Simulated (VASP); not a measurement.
A run of VASP 6.6.1:

The input INCAR:

```
PREC = Accurate
ENCUT = 520
EDIFF = 1E-6
ISMEAR = -1
SIGMA = 0.2111
LREAL = F
LASPH = T
NELM = 120
ALGO = Normal
ISIF = 2
LWAVE = F
LCHARG = F
GGA = PE
NBANDS = 87
GGA_COMPAT = F
```

File KPOINTS:

```
Automatic mesh
0
Gamma
  3 3 3
```

File POSCAR:

```
TiO2
1.0
    5.9678230000     -0.0646880000     -0.1248110000
   -0.0646880000      6.0763150000     -0.0548890000
   -0.1248110000     -0.0548890000      5.9604060000
Ti O
6 12
Direct
    0.9345080865      0.1947272095      0.9022029398
    0.4977427726      0.8168808901      0.6976638352
    0.9602313190      0.5664669993      0.6115318740
    0.6618895012      0.5252027265      0.1864205946
    0.0701195391      0.0688809109      0.4216371923
    0.5235828925      0.0323020145      0.1434882167
    0.9399303262      0.9616644198      0.6785838901
    0.4641140149      0.3110356162      0.2031704074
    0.1624949005      0.3590315517      0.7431666863
    0.9111365039      0.3645820741      0.3572004721
    0.7767627554      0.9546837902      0.2970065931
    0.2135003858      0.6972044752      0.5455418410
    0.6376615520      0.0403622679      0.8702213188
    0.1764407760      0.0658501082      0.1030880156
    0.6318997963      0.6354329213      0.4764648411
    0.3701955145      0.0309441548      0.4970199662
    0.4520163523      0.6789553799      0.9621389475
    0.7784251557      0.4336029000      0.9018796361
```

Potentials or basis: VASP PAW PBE potentials, release 64 (Ti_sv, O).

Launch:

```bash
$ cat potpaw_PBE.64/Ti_sv/POTCAR potpaw_PBE.64/O/POTCAR > POTCAR
$ mpirun -np 1 vasp_std > vasp.out
```

Hardware: 1 thread of Oxide Virtual Turin-like Processor (shared host).

Question: Estimate the wall time of this run.

Answer: It took 12 min on 1 thread of Oxide Virtual Turin-like Processor, on a shared host, peak memory 0.38 GiB. Counts: scf iterations 21, k points 14.
